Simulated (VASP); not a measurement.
# GaP (F-43m) in VASP: single point with PBE0

Aim: the single point of GaP with PBE0.

All numbers are computed with VASP 6.6.1; they aren't measurements. Logs are shortened: lines on timing, memory, paths and dates and some standing lists are left out, and cuts for length are marked.

**The experiment to reproduce.**

“Stacking defects in GaP nanowires: Electronic structure and optical properties”, 2018, arxiv:1810.01194 quotes, for a bulk crystal of GaP at 10 K: band gap 2.34 eV (indirect).

The results are compared with them further down.

## Step 1: The cell of the first run

Symmetry: F-43m, No. 216, cubic system. The conventional cell has a = 5.451 Å, b = 5.451 Å, c = 5.451 Å, α = 90.00°, β = 90.00°, γ = 90.00°. Within 3.1 Å of Ga (site symmetry -43m) lie 4 P at 2.36 Å. Within 3.1 Å of P (site symmetry -43m) lie 4 Ga at 2.36 Å.

## Step 2: Single point, PBE0

POSCAR reads:

```
GaP
1.0
    0.0000000000      2.7254102033      2.7254102033
    2.7254102033      0.0000000000      2.7254102033
    2.7254102033      2.7254102033      0.0000000000
Ga P
1 1
Direct
    0.0000000000      0.0000000000      0.0000000000
    0.2500000000      0.2500000000      0.2500000000
```

INCAR.step1 reads:

```
SYSTEM = GaP
PREC = Accurate ; ENCUT = 520
EDIFF = 1E-5 ; ISMEAR = 0
SIGMA = 0.01 ; LREAL = .False.
LASPH = .True. ; NELM = 80
ALGO = Normal ; ISIF = 2
LWAVE = .True. ; LCHARG = .False.
NBANDS = 16 ; GGA = PE
```

INCAR.step2 reads:

```
SYSTEM = GaP
PREC = Accurate ; ENCUT = 520
EDIFF = 1E-6 ; ISMEAR = 0
SIGMA = 0.01 ; LREAL = .False.
LASPH = .True. ; NELM = 80
ALGO = Normal ; ISIF = 2
LWAVE = .False. ; LCHARG = .False.
GGA = PE ; LHFCALC = .True.
AEXX = 0.25 ; PRECFOCK = Normal
NBANDS = 16 ; ISTART = 1
```

KPOINTS reads:

```
regular mesh
0
Gamma
  6 6 6
  0 0 0
```

Potentials or basis: VASP PAW PBE potentials, release 64 (Ga_d, P).

Command:

```bash
cat potpaw_PBE.64/Ga_d/POTCAR potpaw_PBE.64/P/POTCAR > POTCAR
cp INCAR.step1 INCAR
mpirun -np 1 vasp_std > vasp.out
cp INCAR.step2 INCAR
mpirun -np 1 vasp_std > vasp.out
```

OUTCAR:

```text
SYSTEM = GaP
   PREC = Accurate
   ENCUT = 520
   EDIFF = 1E-6
   ISMEAR = 0
   LREAL = .False.
   LASPH = .True.
   NELM = 80
   ISIF = 2
   GGA = PE
   LHFCALC = .True.
   AEXX = 0.25
   PRECFOCK = Normal
   ISTART = 1

 ion  position               nearest neighbor table
   1  0.000  0.000  0.000-   2 2.36   2 2.36   2 2.36   2 2.36
   2  0.250  0.250  0.250-   1 2.36   1 2.36   1 2.36   1 2.36

  LATTYP: Found a face centered cubic cell.
 ALAT       =     5.4508204066

  Lattice vectors:

 A1 = (   0.0000000000,   2.7254102033,   2.7254102033)
 A2 = (   2.7254102033,   0.0000000000,   2.7254102033)
 A3 = (   2.7254102033,   2.7254102033,   0.0000000000)

Analysis of symmetry for initial positions (statically):
=====================================================================
 Subroutine PRICEL returns:
 Original cell was already a primitive cell.

 Routine SETGRP: Setting up the symmetry group for a
 face centered cubic supercell.

 Subroutine GETGRP returns: Found 24 space group operations
 (whereof 24 operations were pure point group operations)
 out of a pool of 48 trial point group operations.

The static configuration has the point symmetry T_d .

Analysis of symmetry for dynamics (positions and initial velocities):
=====================================================================
 Subroutine PRICEL returns:
 Original cell was already a primitive cell.

 Routine SETGRP: Setting up the symmetry group for a
 face centered cubic supercell.

 Subroutine GETGRP returns: Found 24 space group operations
 (whereof 24 operations were pure point group operations)
 out of a pool of 48 trial point group operations.

The dynamic configuration has the point symmetry T_d .

 Subroutine INISYM returns: Found 24 space group operations
 (whereof 24 operations are pure point group operations),
 and found     1 'primitive' translations

----------------------------------------------------------------------------------------

                                     Primitive cell

  volume of cell :      40.4879

  direct lattice vectors                    reciprocal lattice vectors
     0.000000000  2.725410203  2.725410203    -0.183458622  0.183458622  0.183458622
     2.725410203  0.000000000  2.725410203     0.183458622 -0.183458622  0.183458622
     2.725410203  2.725410203  0.000000000     0.183458622  0.183458622 -0.183458622

  length of vectors
     3.854312073  3.854312073  3.854312073     0.317759654  0.317759654  0.317759654

  position of ions in fractional coordinates (direct lattice)
     0.000000000  0.000000000  0.000000000
     0.250000000  0.250000000  0.250000000

  ion indices of the primitive-cell ions
   primitive index   ion index
                 1           1
                 2           2

----------------------------------------------------------------------------------------

 KPOINTS: regular mesh

Automatic generation of k-mesh.
 Grid dimensions read from file:
 generate k-points for:    6    6    6

 Generating k-lattice:

  Cartesian coordinates                     Fractional coordinates (reciprocal lattice)
    -0.030576437  0.030576437  0.030576437     0.166666667  0.000000000  0.000000000
     0.030576437 -0.030576437  0.030576437     0.000000000  0.166666667  0.000000000
     0.030576437  0.030576437 -0.030576437     0.000000000  0.000000000  0.166666667

  Length of vectors
     0.052959942  0.052959942  0.052959942

  Shift w.r.t. Gamma in fractional coordinates (k-lattice)
     0.000000000  0.000000000  0.000000000

 Subroutine IBZKPT returns following result:
 ===========================================

 Found     16 irreducible k-points:

 Following reciprocal coordinates:
            Coordinates               Weight
  0.000000  0.000000  0.000000      1.000000
  0.166667  0.000000  0.000000      8.000000
  0.333333  0.000000  0.000000      8.000000
  0.500000  0.000000  0.000000      4.000000
  0.166667  0.166667  0.000000      6.000000
  0.333333  0.166667  0.000000     24.000000
[... 8 lines left out ...]
 -0.333333  0.333333  0.166667     24.000000
 -0.333333  0.500000  0.166667     12.000000
   k-points           NKPTS =     16   k-points in BZ     NKDIM =    216   number of bands    NBANDS=     16
   number of dos      NEDOS =    301   number of ions     NIONS =      2
   total plane-waves  NPLWV =  27000
   dimension x,y,z NGX =    30 NGY =   30 NGZ =   30
   dimension x,y,z NGXF=    60 NGYF=   60 NGZF=   60
   ions per type =               1   1
   NGX,Y,Z   is equivalent  to a cutoff of  12.94, 12.94, 12.94 a.u.
   NGXF,Y,Z  is equivalent  to a cutoff of  25.88, 25.88, 25.88 a.u.
 SYSTEM =  GaP
   PREC   = accura    normal or accurate (medium, high low for compatibility)
   ISTART =      1    job   : 0-new  1-cont  2-samecut
   ICHARG =      0    charge: 1-file 2-atom 10-const
   ISPIN  =      1    spin polarized calculation?
   LNONCOLLINEAR =      F non collinear calculations
   LSORBIT =      F    spin-orbit coupling
   LASPH  =      T    aspherical Exc in radial PAW
   ENCUT  =  520.0 eV  38.22 Ry    6.18 a.u.   7.17  7.17  7.17*2*pi/ulx,y,z
   NELM   =     80;   NELMIN=  2; NELMDL=  0     # of ELM steps
   EDIFF  = 0.1E-05   stopping-criterion for ELM
   LREAL  =      F    real-space projection
   EDIFFG = 0.1E-04   stopping-criterion for IOM
   NSW    =      0    number of steps for IOM
   IBRION =     -1    ionic relax: 0-MD 1-quasi-New 2-CG
   NFREE  =      0    steps in history (QN), initial steepest desc. (CG)
   ISIF   =      2    stress and relaxation
   ISYM   =      3    0-nonsym 1-usesym 2-fastsym
   POTIM  = 0.5000    time-step for ionic-motion
   TEBEG  =    0.0;   TEEND  =   0.0 temperature during run
   PSTRESS=    0.0 pullay stress
   NELECT =      18.0000    total number of electrons
   NUPDOWN=      -1.0000    fix difference up-down
   EMIN   =  10.00;   EMAX   =-10.00  energy-range for DOS
   EFERMI =   0.00;   METHOD = LEGACY
   ISMEAR =     0;   SIGMA  =   0.01  broadening in eV -4-tet -1-fermi 0-gaus
   EFERMI_NEDOS =   21; number of points for ismear=-14 and -15
   IALGO  =     38    algorithm
   IMIX   =      1    mixing-type and parameters
     AMIX     =   0.40;   BMIX     =  1.00
     AMIX_MAG =   1.60;   BMIX_MAG =  1.00
  volume/ion in A,a.u.               =      20.24       136.61
  Fermi-wavevector in a.u.,A,eV,Ry     =   1.249464  2.361145 21.240879  1.561161
  Thomas-Fermi vector in A             =   2.383503
   LORBIT       =      0    0 simple, 1 ext, 2 COOP (PROOUT), +10 PAW based schemes
   GGA     = PE    functional components
   LHFCALC =     T    Hartree Fock is set to
   PRECFOCK=normal    Normal, Fast or Accurate (Low or Medium for compatibility)
   ENCUT4O =  -1.0   cutoff for four orbital integrals eV
   NKREDX  =     1    reduce k-point grid by
   NKREDY  =     1    reduce k-point grid by
   NKREDZ  =     1    reduce k-point grid by
   AEXX    =    0.2500 exact exchange contribution
   HFSCREEN=    0.0000 screening length (either q_TF or 0.3 A-1)
   HFSCREENC=   0.0000 screening length for correlation (either q_TF or 0.3 A-1)
   ENCUTFOCK=  -1.0 apply spherical cutoff to Coloumb kernel
   IVDW    =     0    specifies the selected vdW correction
   LEPSILON=     F    determine dielectric tensor
   LRPA    =     F    only Hartree local field effects (RPA)
 non-spin polarized calculation
 Gauss-broadening in eV      SIGMA  =   0.01
  energy-cutoff  :      520.00
  volume of cell :       40.49
 maximum number of plane-waves:      1113
 NGX is ok and might be reduce to    30

 number of electron      17.9999989 magnetization

 Free energy of the ion-electron system (eV)
  ---------------------------------------------------
  ext. energy  EPLUGINS =         0.00000000
  ---------------------------------------------------
  free energy    TOTEN  =       -11.68409060 eV

  energy without entropy =      -11.68409060  energy(sigma->0) =      -11.68409060

 E-fermi :   3.9422     XC(G=0):  -7.7697

 val. band max:        3.8622470592   @ k =   0.0000   0.0000   0.0000
 cond. band min:       6.8403601717   @ k =   0.5000   0.5000   0.0000
 fundamental gap:      2.9781131125
 Fermi energy:         3.9422474888

 k-point     1 :       0.0000    0.0000    0.0000
  band No.  band energies     occupation
      1     -13.2523      2.00000
      2     -13.2523      2.00000
      3     -13.2523      2.00000
      4     -13.1511      2.00000
      5     -13.1511      2.00000
      6     -10.0056      2.00000
[... 8 lines left out ...]
     15      15.5078      0.00000
     16      15.5078      0.00000

 k-point     2 :       0.1667    0.0000    0.0000
  band No.  band energies     occupation
      1     -13.2674      2.00000
      2     -13.2451      2.00000
      3     -13.2451      2.00000
      4     -13.1511      2.00000
      5     -13.1511      2.00000
      6      -9.6235      2.00000
[... 8 lines left out ...]
     15      14.5992      0.00000
     16      15.7186      0.00000

 k-point     3 :       0.3333    0.0000    0.0000
  band No.  band energies     occupation
      1     -13.2962      2.00000
      2     -13.2332      2.00000
      3     -13.2332      2.00000
      4     -13.1486      2.00000
      5     -13.1486      2.00000
      6      -8.5984      2.00000
[... 8 lines left out ...]
     15      15.3653      0.00000
     16      15.3653      0.00000

 k-point     4 :       0.5000    0.0000    0.0000
  band No.  band energies     occupation
      1     -13.3101      2.00000
      2     -13.2287      2.00000
      3     -13.2287      2.00000
      4     -13.1457      2.00000
      5     -13.1457      2.00000
      6      -7.7730      2.00000
[... 8 lines left out ...]
     15      17.6078      0.00000
     16      17.6078      0.00000
[... 172 lines left out ...]
 k-point    14 :       0.5000    0.3333    0.1667
  band No.  band energies     occupation
      1     -13.3171      2.00000
      2     -13.2203      2.00000
      3     -13.2103      2.00000
      4     -13.1640      2.00000
      5     -13.1420      2.00000
      6      -7.7522      2.00000
[... 8 lines left out ...]
     15      17.7358      0.00000
     16      19.3089      0.00000

 k-point    15 :      -0.3333    0.3333    0.1667
  band No.  band energies     occupation
      1     -13.3214      2.00000
      2     -13.2203      2.00000
      3     -13.2039      2.00000
      4     -13.1614      2.00000
      5     -13.1448      2.00000
      6      -7.0494      2.00000
[... 8 lines left out ...]
     15      18.4230      0.00000
     16      18.7386      0.00000

 k-point    16 :      -0.3333    0.5000    0.1667
  band No.  band energies     occupation
      1     -13.3320      2.00000
      2     -13.2104      2.00000
      3     -13.1956      2.00000
      4     -13.1708      2.00000
      5     -13.1398      2.00000
      6      -6.7230      2.00000
[... 8 lines left out ...]
     15      17.9057      0.00000
     16      19.6665      0.00000

------------------------ aborting loop because EDIFF is reached ----------------------------------------

  FORCE on cell =-STRESS in cart. coord.  units (eV):
  Direction    XX          YY          ZZ          XY          YZ          ZX
  --------------------------------------------------------------------------------------
  -------------------------------------------------------------------------------------
  Total        0.0763839      0.0763839      0.0763839      0.0000000      0.0000000      0.0000000
  in kB        3.0226436      3.0226436      3.0226436      0.0000000      0.0000000      0.0000000
  external PRESSURE =       3.0226436 kB  Pullay stress =       0.0000000 kB

 VOLUME and BASIS-vectors are now :
 -----------------------------------------------------------------------------
  energy-cutoff  :      520.00
  volume of cell :       40.49
      direct lattice vectors                 reciprocal lattice vectors
     0.000000000  2.725410203  2.725410203    -0.183458622  0.183458622  0.183458622
     2.725410203  0.000000000  2.725410203     0.183458622 -0.183458622  0.183458622
     2.725410203  2.725410203  0.000000000     0.183458622  0.183458622 -0.183458622

 POSITION                                       TOTAL-FORCE (eV/Angst)
 -----------------------------------------------------------------------------------
      0.00000      0.00000      0.00000        -0.000000     -0.000000     -0.000000
      1.36271      1.36271      1.36271         0.000000      0.000000      0.000000
 -----------------------------------------------------------------------------------
    total drift:                               -0.000040     -0.000038     -0.000028

  FREE ENERGIE OF THE ION-ELECTRON SYSTEM (eV)
  ---------------------------------------------------
  free  energy   TOTEN  =       -11.6840905994 eV

  energy  without entropy=      -11.6840905994  energy(sigma->0) =      -11.68409060
```

It took 87 min on 1 thread of Intel Xeon 8259CL, shared host; peak memory 0.19 GiB.

What came out:

- Free energy: -11.6841 eV
- Pressure: 0.3 GPa
- Band gap on the k mesh: 2.98 eV (least direct gap 3.47 eV)

Levels at points of the mesh, in eV from the valence-band top:
```csv
k point,band 5,band 6,band 7,band 8,band 9,band 10,band 11,band 12,band 13,band 14
"(0.00, 0.00, 0.00)",-17.01,-13.87,0.00,0.00,0.00,3.47,5.48,5.48,5.48,10.56
"(0.50, 0.00, 0.00)",-17.01,-11.64,-7.32,-1.23,-1.23,3.19,6.34,6.34,9.97,12.88
"(0.50, 0.50, 0.00)",-16.99,-10.66,-7.41,-2.96,-2.96,2.98,3.25,12.81,12.81,13.31
```

Caveat: the PAW data sets were made with another functional, which shifts forces and pressure a little.

## Step 3: Comparison with measurements

Step 2. A measured gap of GaP is 2.34 eV (indirect; 10 K; quoted in “Stacking defects in GaP nanowires: Electronic structure and optical properties”, 2018, arxiv:1810.01194); the calculated 2.98 eV misses it by +0.64 eV. Spin-orbit coupling on Ga is left out. The value is that of PBE0 on a finite k mesh, which can miss the band edges, without temperature or zero-point motion.
